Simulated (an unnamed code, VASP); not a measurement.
# BiS2: VASP beside the unnamed code

```
Bi S
1.0
     3.89938    0.00000    0.00000
    -1.94969    3.37696    0.00000
     0.00000    0.00000   11.08107
Bi S
2 4
Direct
  0.66667 0.33333 0.25000
  0.33333 0.66667 0.75000
  0.33333 0.66667 0.40023
  0.66667 0.33333 0.90023
  0.33333 0.66667 0.09977
  0.66667 0.33333 0.59977
```

Alike in both runs: task single point; functional r2SCAN; dispersion rVV10; k mesh 12 × 12 × 4; occupations fermi-dirac, width 0.03 eV; no spin polarisation.

```csv
,VASP,unnamed code
version,VASP 6.6.1,unnamed code
potentials or method,"VASP PAW PBE potentials, release 64 (Bi_d, S)","plane waves, PAW"
plane-wave cutoff (eV),550,500
valence electrons in the cell,54,54
```

VASP gave:

| Item | Value |
| --- | --- |
| pressure (GPa) | 0.1 |
| traceless stress, the component that is largest in VASP (GPa) | 0.46 |
| rms of the force components (eV/Å) | 0.026 |

Q: Estimate the unnamed code's values.

A: Pressure (GPa): 0.0; traceless stress, the component that is largest in VASP (GPa): 0.45; rms of the force components (eV/Å): 0.018.

VASP's potentials were made for PBE, not for r2SCAN. Atom by atom the forces differ by 0.008 eV/Å (rms over components).

Spin-orbit coupling is off throughout.

Time and hardware:

|  | VASP | unnamed code |
| --- | --- | --- |
| wall time | not given | 24 s |
| run on | 1 core | 2 threads |
| processor | virtual AMD Turin | Arm Neoverse V1 |
| launch command | `mpirun -np 1 vasp_std > vasp.out` | `dft run input.yaml --threads 2 --pin off --max-ram 2211MiB --backend cpu --events-out ev --progress --plain --runs-dir out` |

Each time is that of a single run on a host shared with other jobs, which can slow it. A time includes anything else that the run computed. The unnamed code was a development build.
